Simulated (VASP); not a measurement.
Set up this calculation in VASP 6.6.1, as the native input.

* Task: single point
* Functional: PBE
* Potentials or basis: VASP PAW PBE potentials, release 64 (Al, Be, N, H)
* Cutoff: 520 eV
* k mesh: 1 × 1 × 1, shifted
* Occupations: gaussian, width 0.01 eV
* Spin: no spin polarisation
* Dipole correction: no
* Further INCAR settings: LREAL = Auto; ALGO = Normal; EDIFF = 1e-06; NBANDS = 86

The structure of BeAl15HN16 (a cell with a defect) lies in POSCAR:

```
BeAl15HN16
1.0
    6.2595139102      0.0000000601      0.0000000000
   -3.1297570100      5.4208980298      0.0000000000
    0.0000000000      0.0000000000     10.0348065900
Al Be N H
15 1 16 1
Direct
    0.3326785622      0.1701131864      0.2414943488
    0.3306356335      0.1719387490      0.7478344903
    0.1659364606      0.3368865955      0.9990707048
    0.3302792578      0.6630722985      0.2547084510
    0.1561920903      0.8194604990      0.5056487513
    0.3333905027      0.6670032100      0.7489221051
    0.1667661497      0.8352672883      0.9992473918
    0.8398096992      0.1725373131      0.2546709347
    0.6832133121      0.3465948948      0.5056602369
    0.8354074958      0.1691710492      0.7489721505
    0.6674755358      0.3359963223      0.9992709199
    0.8340243096      0.6686283655      0.2496407561
    0.6672026854      0.8354666635      0.5021646161
    0.8320363107      0.6706817453      0.7535746108
    0.6654027766      0.8372854681      1.0023315495
    0.1390104137      0.3634415953      0.5163672852
    0.3600211513      0.1427104712      0.4305572573
    0.1683875129      0.3346946670      0.1887307846
    0.3315597528      0.1711796673      0.9393774448
    0.1665398869      0.3355470692      0.6835714639
    0.3237997041      0.6534170102      0.4452649503
    0.1681293590      0.8320814400      0.1890681104
    0.3323983500      0.6703960814      0.9392541279
    0.1659006004      0.8342936192      0.6925346278
    0.8490499074      0.1788333261      0.4452501046
    0.6706045104      0.3344261515      0.1890879699
    0.8323183822      0.1702860558      0.9393365457
    0.6682842487      0.3369012616      0.6925336589
    0.8326073979      0.6701417803      0.4397983459
    0.6669861149      0.8357240054      0.1936629882
    0.8311687950      0.6715630264      0.9422386762
    0.6680083446      0.8345607833      0.6912442623
    0.4524924895      0.0503260451      0.3992495584
```

One way to write it, as run:

INCAR

```
  PREC = Accurate
  ENCUT = 520
  EDIFF = 1E-6
  ISMEAR = 0
  SIGMA = 0.01
  LREAL = Auto
  LASPH = T
  NELM = 100
  ALGO = Normal
  ISIF = 2
  LWAVE = F
  LCHARG = F
  GGA = PE
  NBANDS = 86
```

KPOINTS

```
Automatic mesh
0
Gamma
  1 1 1
  0.25 0.25 0.25
```

Potentials or basis: VASP PAW PBE potentials, release 64 (Al, Be, N, H).

Command:

```sh
$ cat potpaw_PBE.64/Al/POTCAR potpaw_PBE.64/Be/POTCAR potpaw_PBE.64/N/POTCAR potpaw_PBE.64/H/POTCAR > POTCAR
$ mpirun -np 1 vasp_std > vasp.out
```

Results of the run:

```
Pressure               : -0.7 GPa
Largest force          : 0.254 eV/Å
Band gap on the k mesh : 5.44 eV
```

Caveat: the k points lie up to 0.58 Å⁻¹ apart.

It took 3.6 min on 1 thread of Intel(R) Xeon(R) Platinum 8488C (Sapphire Rapids), on a shared host, peak memory 0.48 GiB.
